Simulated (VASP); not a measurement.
**Al3BSb2: relaxation of cell and atoms with PBE**

Crystal: Al3BSb2.

```
Al B Sb
1.0
     4.73218    0.00000    0.00000
     0.00000    4.73218    0.00000
     0.00000    0.00000    5.09492
Al B Sb
3 1 2
Cartesian
  2.3661 0.0000 0.0000
  0.0000 2.3661 0.0000
  0.0000 0.0000 0.0000
  2.3661 2.3661 0.0000
  2.3661 2.3661 2.5475
  0.0000 0.0000 2.5475
```

The cell was generated, and may not be a known phase.

```
Program                : VASP 6.6.1
Task                   : relaxation of cell and atoms
Functional             : PBE
Potentials or basis    : VASP PAW PBE potentials, release 64 (Al, B, Sb)
Cutoff                 : 500 eV
k mesh                 : 4 × 4 × 3
Occupations            : gaussian, width 0.2 eV
Spin                   : no spin polarisation
Dipole correction      : no
Further INCAR settings : ALGO = Normal; EDIFF = 1e-07; IBRION = 2; EDIFFG = -0.08; NSW = 36; ISIF = 3
```

```
Relaxed volume                        : 21.76 Å³/atom
Relaxed cell                          : a = 4.862 Å, b = 4.862 Å, c = 5.523 Å, α = 90.00°, β = 90.00°, γ = 90.00°
Space group after relaxing (to 0.1 Å) : P4/mmm (No. 123)
Energy gained by relaxing             : 86.3 meV/atom
Ionic steps                           : 5
Pressure after relaxing               : -0.2 GPa
Band gap on the k mesh                : zero (bands 11 and 12 overlap by 2.55 eV)
```

Stress tensor (GPa, compression positive):
```
-0.33  0.00  0.00
 0.00 -0.33  0.00
 0.00  0.00  0.05
```

The path:
```csv
step,energy change (eV),largest force (eV/Å),pressure (GPa),volume (Å³)
1,0.0000,0.0000,9.62,114.09
2,-0.4776,0.0000,-1.75,133.96
3,-0.4908,0.0000,-0.44,130.73
4,-0.4908,0.0000,-0.59,131.08
5,-0.5179,0.0000,-0.20,130.59
```

Final structure:
```cif
data_structure
_symmetry_space_group_name_H-M 'P 1'
_symmetry_Int_Tables_number 1
_cell_length_a 4.8624
_cell_length_b 4.8624
_cell_length_c 5.5233
_cell_angle_alpha 90.000
_cell_angle_beta 90.000
_cell_angle_gamma 90.000
_cell_volume 130.59
loop_
_atom_site_label
_atom_site_type_symbol
_atom_site_fract_x
_atom_site_fract_y
_atom_site_fract_z
_atom_site_occupancy
Al1 Al 0.50000 0.00000 0.00000 1
Al2 Al 0.00000 0.50000 0.00000 1
Al3 Al 0.00000 0.00000 0.00000 1
B1 B 0.50000 0.50000 0.00000 1
Sb1 Sb 0.50000 0.50000 0.50000 1
Sb2 Sb 0.00000 0.00000 0.50000 1
```

Levels at points of the mesh, in eV from the Fermi level:
```tsv
k point	band 8	band 9	band 10	band 11	band 12	band 13
(0.00, 0.00, 0.00)	-2.53	-1.85	-0.99	-0.99	0.31	0.31
(0.50, 0.00, 0.00)	-2.84	-2.67	-2.26	0.45	0.76	0.84
(0.50, 0.50, 0.00)	-3.06	-2.44	-2.44	0.21	0.21	1.80
```

Wall time 110 s on 1 thread of Intel Xeon 8481C, with other jobs on the host, peak memory 0.23 GiB.

Caveat: the k points lie up to 0.38 Å⁻¹ apart in the final cell, too coarse for converged energies and pressures of a metal; spin-orbit coupling is left out, which moves the levels of the heavy elements.
